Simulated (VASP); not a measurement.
**Sn: single point with PBE**

The system is Sn.

```
Sn
1.0
     3.11858    0.00000    0.00000
     0.00000    3.11858    0.00000
     0.00000    0.00000    3.08770
Sn
1
Direct
  0.00000 0.00000 0.00000
```

This isn't the form of Sn at room conditions, which is tetragonal (white tin).

This cell differs from its parent crystal: x and y stretched by +1 %, z held.

```yaml
Program: VASP 6.6.1
Task: single point
Functional: PBE
Potentials_or_basis: VASP PAW PBE potentials, release 64 (Sn_d)
Cutoff: 520 eV
k_mesh: 14 × 14 × 14
Occupations: fermi-dirac, width 0.03 eV
Spin: no spin polarisation
```

* Pressure: -0.9 GPa
* Band gap on the k mesh: zero (bands 7 and 8 overlap by 7.15 eV)

Stress tensor (GPa, compression positive):
```
-1.29  0.00  0.00
 0.00 -1.29  0.00
 0.00  0.00 -0.24
```

Levels at points of the mesh, in eV from the Fermi level:
| k point | band 5 | band 6 | band 7 | band 8 | band 9 | band 10 |
| --- | --- | --- | --- | --- | --- | --- |
| (0.00, 0.00, 0.00) | -21.14 | -10.40 | 5.15 | 5.15 | 5.45 | 8.48 |
| (0.50, 0.00, 0.00) | -21.13 | -7.58 | -4.29 | 7.53 | 7.84 | 11.30 |
| (0.50, 0.50, 0.00) | -21.04 | -4.60 | -2.00 | -2.00 | 2.97 | 10.39 |
| (0.00, 0.00, 0.50) | -21.14 | -7.45 | -4.29 | 7.64 | 7.64 | 11.28 |
| (0.50, 0.00, 0.50) | -21.02 | -4.45 | -2.01 | -1.90 | 3.01 | 10.18 |
| (0.50, 0.50, 0.50) | -21.01 | -1.03 | 0.16 | 0.29 | 0.29 | 5.88 |

Run time: 38 s on 1 thread of Intel(R) Xeon(R) Platinum 8488C (Sapphire Rapids), on a shared host, peak memory 0.22 GiB.

Caveat: the cell differs from its parent crystal (x and y stretched by +1 %, z held); spin-orbit coupling is left out, which moves the levels of the heavy elements.
